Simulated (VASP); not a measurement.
Ca2Sn2N: relaxation of cell and atoms with PBE

Crystal: Ca2Sn2N.

```
Ca Sn N
1.0
     1.80000    1.03923    9.70000
    -1.80000    1.03923    9.70000
     0.00000   -2.07846    9.70000
Ca Sn N
2 2 1
Cartesian
  0.0000 0.0000 20.6610
  0.0000 0.0000 8.4390
  0.0000 0.0000 25.5498
  0.0000 0.0000 3.5502
  0.0000 0.0000 0.0000
```

```yaml
Program: VASP 6.6.1
Task: relaxation of cell and atoms
Functional: PBE
Potentials_or_basis: VASP PAW PBE potentials, release 64 (Ca_sv, Sn_d, N)
Cutoff: 600 eV
k_mesh: 5 × 5 × 5
Occupations: gaussian, width 0.2 eV
Spin: no spin polarisation
Dipole_correction: no
Further_INCAR_settings: ALGO = Normal; EDIFF = 1e-06; IBRION = 2; EDIFFG = -0.08; NSW = 36; ISIF = 3
```

The relaxed volume is 23.60 Å³/atom. The relaxed cell is a = 10.887 Å, b = 10.887 Å, c = 10.887 Å, α = 18.87°, β = 18.87°, γ = 18.87°, the space group after relaxing (to 0.1 Å) is R-3m (No. 166) and the energy gained by relaxing is 154.2 meV/atom. The ionic steps are 8. The pressure after relaxing is -0.1 GPa, the largest force after relaxing is 0.044 eV/Å and the band gap on the k mesh is zero (an odd number of electrons rules out a gap without spin polarisation).

Forces on the atoms (eV/Å):
```
Ca   0.000  0.000  0.038
Ca   0.000  0.000 -0.038
Sn   0.000  0.000 -0.044
Sn   0.000  0.000  0.044
N    0.000  0.000  0.000
```

Stress tensor (GPa, compression positive):
```
 0.10  0.00  0.00
 0.00  0.10  0.00
 0.00  0.00 -0.42
```

The path:
| step | energy change (eV) | largest force (eV/Å) | pressure (GPa) | volume (Å³) |
| --- | --- | --- | --- | --- |
| 1 | 0.0000 | 1.8838 | 3.54 | 108.87 |
| 2 | -0.5485 | 0.9944 | -0.48 | 116.58 |
| 3 | -0.6795 | 0.5082 | -2.33 | 122.81 |
| 4 | -0.6814 | 0.4664 | -2.49 | 123.52 |
| 5 | -0.7586 | 0.4219 | 0.63 | 117.31 |
| 6 | -0.7604 | 0.3543 | 0.17 | 118.09 |
| 7 | -0.7707 | 0.0871 | -0.04 | 118.01 |
| 8 | -0.7709 | 0.0439 | -0.07 | 117.99 |

Final structure:
```
Ca Sn N
1.0
     1.78505    1.03060   10.68969
    -1.78505    1.03060   10.68969
     0.00000   -2.06120   10.68969
Ca Sn N
2 2 1
Direct
  0.70597 0.70597 0.70597
  0.29403 0.29403 0.29403
  0.87068 0.87068 0.87068
  0.12932 0.12932 0.12932
  0.00000 0.00000 0.00000
```

Levels at points of the mesh, in eV from the Fermi level:
| k point | band 23 | band 24 | band 25 | band 26 | band 27 | band 28 | band 29 | band 30 | band 31 |
| --- | --- | --- | --- | --- | --- | --- | --- | --- | --- |
| (0.00, 0.00, 0.00) | -2.98 | -1.39 | -1.39 | 1.53 | 2.26 | 3.48 | 3.48 | 4.33 | 4.38 |

It took 64 min on 1 thread of Oxide Virtual Turin-like Processor, with other jobs on the host, peak memory 1.1 GiB.

Caveat: the k points lie up to 0.41 Å⁻¹ apart in the final cell, too coarse for converged energies and pressures of a metal; spin-orbit coupling is left out, which moves the levels of the heavy elements; the relaxation stopped at a loose force limit of 0.08 eV/Å, so its end isn't a converged minimum.
